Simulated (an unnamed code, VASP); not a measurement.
# Na: VASP beside the unnamed code

INCAR

```
ALGO = Fast
EDIFF = 1E-7
ENCUT = 520
GGA = PE
ISIF = 2
ISMEAR = 0
LASPH = True
LCHARG = True
LELF = True
LREAL = False
LVHAR = True
LWAVE = False
NBANDS = 38
NELM = 80
PREC = Accurate
SIGMA = 0.05
```

File KPOINTS:

```
k-points
0
Gamma
  6 6 6
```

POSCAR

```
Na
1.0
    6.6966880000      0.0000000000      0.0000000000
    0.0000000000      6.6966880000      0.0000000000
    0.0000000000      0.0000000000      6.6966880000
Na
8
Direct
    0.0000000000      0.0000000000      0.0000000000
    0.5000000000      0.2500000000      0.0000000000
    0.5000000000      0.7500000000      0.0000000000
    0.0000000000      0.5000000000      0.2500000000
    0.2500000000      0.0000000000      0.5000000000
    0.7500000000      0.0000000000      0.5000000000
    0.5000000000      0.5000000000      0.5000000000
    0.0000000000      0.5000000000      0.7500000000
```

Input for the unnamed code:

```yaml
crystal:
  lattice:
    - [6.696688, 0.0, 0.0]
    - [0.0, 6.696688, 0.0]
    - [0.0, 0.0, 6.696688]
  atoms:
    - { symbol: Na, position: [0.0, 0.0, 0.0] }
    - { symbol: Na, position: [0.5, 0.25, 0.0] }
    - { symbol: Na, position: [0.5, 0.75, 0.0] }
    - { symbol: Na, position: [0.0, 0.5, 0.25] }
    - { symbol: Na, position: [0.25, 0.0, 0.5] }
    - { symbol: Na, position: [0.75, 0.0, 0.5] }
    - { symbol: Na, position: [0.5, 0.5, 0.5] }
    - { symbol: Na, position: [0.0, 0.5, 0.75] }
basis:
  ecutwfc: 420
  fft_grid_basis: typed
kpoints:
  mp_grid: { grid: [6, 6, 6] }
hamiltonian:
  xc: pbe
  pseudopotentials: { kind: paw }
scf:
  occupations: { method: gaussian, width: 0.05 }
output:
  forces: true
  stress: true
  eigenvalues: true
  bader: true
  write_density: true
  volumetric_format: npy
  elf: true
```

Alike in both runs: task single point; functional PBE; k mesh 6 × 6 × 6; occupations gaussian, width 0.05 eV; no spin polarisation.

|  | VASP | unnamed code |
| --- | --- | --- |
| version | VASP 6.6.1 | unnamed code |
| potentials or method | VASP PAW PBE potentials, release 64 (Na_pv) | scalar-relativistic, plane waves, PAW |
| plane-wave cutoff (eV) | 520 | 420 |
| valence electrons in the cell | 56 | 72 |

|  | VASP | unnamed code | unnamed code less VASP |
| --- | --- | --- | --- |
| gap on the k mesh at the Fermi level (eV) | none | none | - |
| pressure (GPa) | 0.0 | 0.0 | 0.00 |

A gap of «none» marks a metal or a gap that the smearing closes. The functional is the same, so the differences come from potentials, cutoffs and numerics. VASP's potentials hold 56 valence electrons a cell and the unnamed code's 72, so a difference there can come from the potentials and not from the codes.

Cost of the runs:

- unnamed code: 32 s of wall time on 2 threads of an Intel Xeon at 2.7 GHz, started by `dft run input.yaml --threads 2 --pin off --max-ram 4096MiB --backend cpu --events-out ev --progress --plain --runs-dir out`.

Each time is that of a single run on a host shared with other jobs, which can slow it. A run may also have computed things that aren't shown. The unnamed code was a development build.
